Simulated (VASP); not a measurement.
# Fe (P6_3/mmc) in VASP: notebook

The runs below take Fe through single point, with PBE.

Program: VASP 6.6.1. These are calculated values, not measurements. Logs are shortened: lines on timing, memory, paths and dates and some standing lists are left out, and cuts for length are marked.

**1. The cell of the first run**

Symmetry: P6_3/mmc, No. 194, hexagonal system. Conventional cell: a = 2.434 Å, b = 2.434 Å, c = 3.842 Å, α = 90.00°, β = 90.00°, γ = 120.00°. Fe (site symmetry -6m2) has 12 Fe at 2.38 to 2.43 Å within 3.1 Å.

This isn't the form of Fe at room conditions, which is bcc.

**2. Single point, PBE**

Contents of INCAR:

```
ALGO = Normal
EDIFF = 1E-6
ENCUT = 520
GGA = PE
ISIF = 2
ISMEAR = -1
LASPH = T
LCHARG = F
LREAL = F
LWAVE = F
NBANDS = 15
NELM = 60
PREC = Accurate
SIGMA = 0.08
```

Contents of KPOINTS:

```
k-points
0
Gamma
  17 17 10
```

Contents of POSCAR:

```
Fe
1.0
    2.4341575853      0.0000000000      0.0000000000
   -1.2170787927      2.1080423057      0.0000000000
    0.0000000000      0.0000000000      3.8419344700
Fe
2
Direct
    0.3333333333      0.6666666667      0.2500000000
    0.6666666667      0.3333333333      0.7500000000
```

Potentials or basis: VASP PAW PBE potentials, release 64 (Fe).

Run with:

```sh
$ cat potpaw_PBE.64/Fe/POTCAR > POTCAR
$ mpirun -np 1 vasp_std > vasp.out
```

OUTCAR:

```text
EDIFF = 1E-6
   ENCUT = 520
   GGA = PE
   ISIF = 2
   ISMEAR = -1
   LASPH = T
   LREAL = F
   NELM = 60
   PREC = Accurate

 ion  position               nearest neighbor table
   1  0.333  0.667  0.250-   2 2.38   2 2.38   2 2.38   2 2.38   2 2.38   2 2.38
   2  0.667  0.333  0.750-   1 2.38   1 2.38   1 2.38   1 2.38   1 2.38   1 2.38

  LATTYP: Found a hexagonal cell.
 ALAT       =     2.4341575853
 C/A-ratio  =     1.5783425417

  Lattice vectors:

 A1 = (   2.4341575853,   0.0000000000,   0.0000000000)
 A2 = (  -1.2170787927,   2.1080423057,   0.0000000000)
 A3 = (   0.0000000000,   0.0000000000,   3.8419344700)

Analysis of symmetry for initial positions (statically):
=====================================================================
 Subroutine PRICEL returns:
 Original cell was already a primitive cell.

 Routine SETGRP: Setting up the symmetry group for a
 hexagonal supercell.

 Subroutine GETGRP returns: Found 24 space group operations
 (whereof 12 operations were pure point group operations)
 out of a pool of 24 trial point group operations.

The static configuration has the point symmetry D_3d.
 The point group associated with its full space group is D_6h.

Analysis of symmetry for dynamics (positions and initial velocities):
=====================================================================
 Subroutine PRICEL returns:
 Original cell was already a primitive cell.

 Routine SETGRP: Setting up the symmetry group for a
 hexagonal supercell.

 Subroutine GETGRP returns: Found 24 space group operations
 (whereof 12 operations were pure point group operations)
 out of a pool of 24 trial point group operations.

The dynamic configuration has the point symmetry D_3d.
 The point group associated with its full space group is D_6h.

 Subroutine INISYM returns: Found 24 space group operations
 (whereof 12 operations are pure point group operations),
 and found     1 'primitive' translations

----------------------------------------------------------------------------------------

                                     Primitive cell

  volume of cell :      19.7141

  direct lattice vectors                    reciprocal lattice vectors
     2.434157585  0.000000000  0.000000000     0.410819746  0.237186891  0.000000000
    -1.217078793  2.108042306  0.000000000     0.000000000  0.474373781  0.000000000
     0.000000000  0.000000000  3.841934470     0.000000000  0.000000000  0.260285543

  length of vectors
     2.434157585  2.434157585  3.841934470     0.474373781  0.474373781  0.260285543

  position of ions in fractional coordinates (direct lattice)
     0.333333333  0.666666667  0.250000000
     0.666666667  0.333333333  0.750000000

  ion indices of the primitive-cell ions
   primitive index   ion index
                 1           1
                 2           2

----------------------------------------------------------------------------------------

 KPOINTS: k-points

Automatic generation of k-mesh.
 Grid dimensions read from file:
 generate k-points for:   17   17   10

 Generating k-lattice:

  Cartesian coordinates                     Fractional coordinates (reciprocal lattice)
     0.024165867  0.013952170  0.000000000     0.058823529  0.000000000  0.000000000
     0.000000000  0.027904340  0.000000000     0.000000000  0.058823529  0.000000000
     0.000000000  0.000000000  0.026028554     0.000000000  0.000000000  0.100000000

  Length of vectors
     0.027904340  0.027904340  0.026028554

  Shift w.r.t. Gamma in fractional coordinates (k-lattice)
     0.000000000  0.000000000  0.000000000

 Subroutine IBZKPT returns following result:
 ===========================================

 Found    198 irreducible k-points:

 Following reciprocal coordinates:
            Coordinates               Weight
  0.000000  0.000000  0.000000      1.000000
  0.058824  0.000000  0.000000      6.000000
  0.117647  0.000000  0.000000      6.000000
  0.176471  0.000000  0.000000      6.000000
  0.235294  0.000000  0.000000      6.000000
  0.294118  0.000000  0.000000      6.000000
[... 16 lines left out ...]
  0.411765  0.117647  0.000000     12.000000
  0.176471  0.176471  0.000000      6.000000
 [... further k-points ...]
   k-points           NKPTS =    198   k-points in BZ     NKDIM =    198   number of bands    NBANDS=     15
   number of dos      NEDOS =    301   number of ions     NIONS =      2
   total plane-waves  NPLWV =   9720
   dimension x,y,z NGX =    18 NGY =   18 NGZ =   30
   dimension x,y,z NGXF=    36 NGYF=   36 NGZF=   60
   ions per type =               2
   NGX,Y,Z   is equivalent  to a cutoff of  12.29, 12.29, 12.98 a.u.
   NGXF,Y,Z  is equivalent  to a cutoff of  24.59, 24.59, 25.96 a.u.
 SYSTEM =  unknown system
   PREC   = accura    normal or accurate (medium, high low for compatibility)
   ISTART =      0    job   : 0-new  1-cont  2-samecut
   ICHARG =      2    charge: 1-file 2-atom 10-const
   ISPIN  =      1    spin polarized calculation?
   LNONCOLLINEAR =      F non collinear calculations
   LSORBIT =      F    spin-orbit coupling
   LASPH  =      T    aspherical Exc in radial PAW
   ENCUT  =  520.0 eV  38.22 Ry    6.18 a.u.   4.53  4.53  7.14*2*pi/ulx,y,z
   NELM   =     60;   NELMIN=  2; NELMDL= -5     # of ELM steps
   EDIFF  = 0.1E-05   stopping-criterion for ELM
   LREAL  =      F    real-space projection
   EDIFFG = 0.1E-04   stopping-criterion for IOM
   NSW    =      0    number of steps for IOM
   IBRION =     -1    ionic relax: 0-MD 1-quasi-New 2-CG
   NFREE  =      0    steps in history (QN), initial steepest desc. (CG)
   ISIF   =      2    stress and relaxation
   ISYM   =      2    0-nonsym 1-usesym 2-fastsym
   POTIM  = 0.5000    time-step for ionic-motion
   TEBEG  =    0.0;   TEEND  =   0.0 temperature during run
   PSTRESS=    0.0 pullay stress
   NELECT =      16.0000    total number of electrons
   NUPDOWN=      -1.0000    fix difference up-down
   EMIN   =  10.00;   EMAX   =-10.00  energy-range for DOS
   EFERMI =   0.00;   METHOD = LEGACY
   ISMEAR =    -1;   SIGMA  =   0.08  broadening in eV -4-tet -1-fermi 0-gaus
   EFERMI_NEDOS =   21; number of points for ismear=-14 and -15
   IALGO  =     38    algorithm
   IMIX   =      4    mixing-type and parameters
     AMIX     =   0.40;   BMIX     =  1.00
     AMIX_MAG =   1.60;   BMIX_MAG =  1.00
  volume/ion in A,a.u.               =       9.86        66.52
  Fermi-wavevector in a.u.,A,eV,Ry     =   1.527058  2.885721 31.727505  2.331906
  Thomas-Fermi vector in A             =   2.635006
   LORBIT       =      0    0 simple, 1 ext, 2 COOP (PROOUT), +10 PAW based schemes
   GGA     = PE    functional components
   LHFCALC =     F    Hartree Fock is set to
   AEXX    =    0.0000 exact exchange contribution
   IVDW    =     0    specifies the selected vdW correction
   LEPSILON=     F    determine dielectric tensor
   LRPA    =     F    only Hartree local field effects (RPA)
 non-spin polarized calculation
  energy-cutoff  :      520.00
  volume of cell :       19.71
 maximum number of plane-waves:       548
 NGX is ok and might be reduce to    18
   NGX =  9   NGY =  9   NGZ = 15

 number of electron      16.0000009 magnetization

 Free energy of the ion-electron system (eV)
  ---------------------------------------------------
  ext. energy  EPLUGINS =         0.00000000
  ---------------------------------------------------
  free energy    TOTEN  =       -16.31413217 eV

  energy without entropy =      -16.26064550  energy(sigma->0) =      -16.28738883

 E-fermi :   7.2950     XC(G=0): -13.9872

 val. band max:        7.2923794698   @ k =   0.2941   0.0000   0.2000
 cond. band min:       7.2961434078   @ k =   0.2941   0.0000   0.0000
 fundamental gap:      0.0037639380
 Fermi energy:         7.2950100291

 k-point     1 :       0.0000    0.0000    0.0000
  band No.  band energies     occupation
      1      -1.8175      2.00000
      2       2.1594      2.00000
      3       5.5578      2.00000
      4       5.5578      2.00000
      5       5.7069      2.00000
      6       6.0508      2.00000
      7       6.0508      2.00000
      8       6.3994      1.99997
      9       6.3994      1.99997
     10       7.8680      0.00155
     11       8.0379      0.00019
     12       8.0379      0.00019
     13      16.4330      0.00000
     14      29.4364      0.00000
     15      33.2224      0.00000

 k-point     2 :       0.0588    0.0000    0.0000
  band No.  band energies     occupation
      1      -1.6852      2.00000
      2       2.2462      2.00000
      3       5.3677      2.00000
      4       5.6337      2.00000
      5       5.8666      2.00000
      6       6.0128      2.00000
      7       6.1171      2.00000
      8       6.3053      1.99999
      9       6.3465      1.99999
     10       6.9886      1.95748
     11       8.0639      0.00013
     12       9.0851      0.00000
     13      16.4385      0.00000
     14      28.9574      0.00000
     15      31.7043      0.00000

 k-point     3 :       0.1176    0.0000    0.0000
  band No.  band energies     occupation
      1      -1.2965      2.00000
      2       2.4856      2.00000
      3       5.0779      2.00000
      4       5.7874      2.00000
      5       5.8551      2.00000
      6       5.8834      2.00000
      7       6.1183      2.00000
      8       6.2044      2.00000
      9       6.3097      1.99999
     10       6.4979      1.99991
     11       8.1290      0.00006
     12      10.3187      0.00000
     13      16.4594      0.00000
     14      27.2100      0.00000
     15      30.5026      0.00000
[... 343 lines left out ...]
 k-point    23 :       0.4118    0.1176    0.0000
  band No.  band energies     occupation
      1       2.7834      2.00000
      2       2.9231      2.00000
      3       3.0055      2.00000
      4       4.7845      2.00000
      5       5.1637      2.00000
      6       5.6407      2.00000
      7       6.2161      2.00000
      8       8.0911      0.00010
      9       8.2139      0.00002
     10       8.3426      0.00000
     11      10.3475      0.00000
     12      12.9567      0.00000
     13      19.1772      0.00000
     14      19.8330      0.00000
     15      20.7842      0.00000

 k-point    24 :       0.1765    0.1765    0.0000
  band No.  band energies     occupation
      1       1.2536      2.00000
      2       3.4792      2.00000
      3       3.8152      2.00000
      4       3.9997      2.00000
      5       5.3093      2.00000
      6       5.7247      2.00000
      7       6.1282      2.00000
      8       6.8072      1.99551
      9       7.4071      0.39541
     10       7.9589      0.00050
     11       8.2631      0.00001
     12      14.8570      0.00000
     13      16.8457      0.00000
     14      21.0219      0.00000
     15      21.8416      0.00000

 [... further k-points ...]

------------------------ aborting loop because EDIFF is reached ----------------------------------------

  FORCE on cell =-STRESS in cart. coord.  units (eV):
  Direction    XX          YY          ZZ          XY          YZ          ZX
  --------------------------------------------------------------------------------------
  -------------------------------------------------------------------------------------
  Total        1.2021686      1.2021686      1.3423235     -0.0000000     -0.0000000      0.0000000
  in kB       97.7007756     97.7007756    109.0912265     -0.0000000     -0.0000000      0.0000000
  external PRESSURE =     101.4975926 kB  Pullay stress =       0.0000000 kB

 VOLUME and BASIS-vectors are now :
 -----------------------------------------------------------------------------
  energy-cutoff  :      520.00
  volume of cell :       19.71
      direct lattice vectors                 reciprocal lattice vectors
     2.434157585  0.000000000  0.000000000     0.410819746  0.237186891  0.000000000
    -1.217078793  2.108042306  0.000000000     0.000000000  0.474373781  0.000000000
     0.000000000  0.000000000  3.841934470     0.000000000  0.000000000  0.260285543

 POSITION                                       TOTAL-FORCE (eV/Angst)
 -----------------------------------------------------------------------------------
     -0.00000      1.40536      0.96048        -0.000000      0.000000      0.000000
      1.21708      0.70268      2.88145         0.000000     -0.000000      0.000000
 -----------------------------------------------------------------------------------
    total drift:                                0.000000     -0.000000     -0.000000

  FREE ENERGIE OF THE ION-ELECTRON SYSTEM (eV)
  ---------------------------------------------------
  free  energy   TOTEN  =       -16.3141321653 eV

  energy  without entropy=      -16.2606455034  energy(sigma->0) =      -16.28738883
```

Run time: 76 s. Hardware: 1 thread of AMD EPYC 7R13, shared host; peak memory 0.14 GiB.

What came out:

```
Free energy            : -16.3141 eV
Pressure               : 10.1 GPa
Band gap on the k mesh : zero (bands 8 and 9 overlap by 1.91 eV)
```

Stress tensor (GPa, compression positive):
```
 9.77  0.00  0.00
 0.00  9.77  0.00
 0.00  0.00 10.91
```

Levels at points of the mesh, in eV from the Fermi level:
| k point | band 6 | band 7 | band 8 | band 9 | band 10 | band 11 |
| --- | --- | --- | --- | --- | --- | --- |
| (0.00, 0.00, 0.00) | -1.24 | -1.24 | -0.90 | -0.90 | 0.57 | 0.74 |
| (0.00, 0.00, 0.50) | -1.86 | -1.86 | -1.86 | 0.34 | 0.34 | 0.34 |

Caveat: the cell stands under pressure; the run has no spin polarisation.

**3. Single point, PBE, non-collinear spin, zero start, spin-orbit coupling**

Contents of INCAR:

```
ALGO = Normal ; EDIFF = 1E-6
ENCUT = 520 ; GGA = PE
GGA_COMPAT = False ; ISIF = 2
ISMEAR = -1 ; LASPH = True
LCHARG = False ; LMAXMIX = 4
LORBIT = 11 ; LORBMOM = True
LREAL = False ; LSORBIT = True
LWAVE = False ; MAGMOM = 0 0 0 0 0 0
NBANDS = 28 ; NELM = 150
PREC = Accurate ; SIGMA = 0.08
```

KPOINTS is that of step 2.

POSCAR is that of step 2.

Potentials or basis: VASP PAW PBE potentials, release 64 (Fe).

Run with:

```sh
$ cat potpaw_PBE.64/Fe/POTCAR > POTCAR
$ mpirun -np 1 vasp_ncl > vasp.out
```

Wall time 5.2 min (1 thread of AMD EPYC 7R13, shared host); peak memory 0.25 GiB.

Results (log left out):

```yaml
Free_energy: -16.3270 eV
Pressure: 10.3 GPa
Net_moment: 0.00 μB per cell
Valence_electrons_inside_the_program's_atomic_spheres: Fe 7.60
```

Stress tensor (GPa, compression positive):
```
 9.91  0.00  0.00
 0.00  9.91  0.00
 0.00  0.00 11.04
```

Moments on the atoms (μB; x, y, z):
```
Fe  0.00 0.00 0.00
Fe  0.00 0.00 0.00
```

Caveat: the cell stands under pressure.
